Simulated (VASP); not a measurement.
Write the native input for VASP 6.6.1 that does the following.

```yaml
Task: relaxation of cell and atoms
Functional: LDA
Potentials_or_basis: VASP PAW LDA potentials, release 64 (C)
Cutoff: 600 eV
k_mesh: 20 × 20 × 8
Occupations: gaussian, width 0.1 eV
Spin: no spin polarisation
Target_pressure: 25 GPa
Dipole_correction: no
Further_INCAR_settings: ALGO = Normal; EDIFF = 1e-06; IBRION = 2; EDIFFG = -0.008; NSW = 70; ISIF = 3
```

The structure of C lies in POSCAR:

```
C
1.0
    1.1818817021     -2.0420547231      0.0000000000
    1.1818817021      2.0420547231      0.0000000000
    0.0000000000      0.0000000000      5.6216463484
C
4
Direct
    0.0832509313      0.9167490687      0.7500000000
    0.5832509313      0.4167490687      0.2500000000
    0.9167490687      0.0832509313      0.2500000000
    0.4167490687      0.5832509313      0.7500000000
```

These files were run (other wordings do the same):

INCAR

```
SYSTEM = C
PREC = Accurate
ENCUT = 600
EDIFF = 1E-6
ISMEAR = 0
SIGMA = 0.1
LREAL = .False.
LASPH = .True.
NELM = 60
ALGO = Normal
ISIF = 3
LWAVE = .False.
LCHARG = .False.
GGA = CA
IBRION = 2
NSW = 70
EDIFFG = -0.008
PSTRESS = 250.0
```

KPOINTS

```
Automatic mesh
0
Gamma
  20 20 8
  0 0 0
```

Potentials or basis: VASP PAW LDA potentials, release 64 (C).

The run is started by

```sh
$ cat potpaw_LDA.64/C/POTCAR > POTCAR
$ mpirun -np 1 vasp_std > vasp.out
```

Results of the run:

```
Relaxed volume                                             : 6.76 Å³/atom
Relaxed cell                                               : a = 2.406 Å, b = 2.406 Å, c = 5.387 Å, α = 90.00°, β = 90.00°, γ = 119.79°
Space group after relaxing (to 0.1 Å)                      : Fmmm (No. 69)
Energy change on relaxing (the run minimises the enthalpy) : -36.0 meV/atom
Ionic steps                                                : 12
Pressure after relaxing                                    : 25.1 GPa
Largest force after relaxing                               : 0.003 eV/Å
Band gap on the k mesh                                     : zero (bands 8 and 9 overlap by 0.78 eV)
```

Caveat: the cell is relaxed towards a set pressure, so the run minimises the enthalpy, not the energy.

It took 8.6 min on 1 thread of AMD EPYC 9R45 (Zen 5) (shared host), peak memory 0.24 GiB.
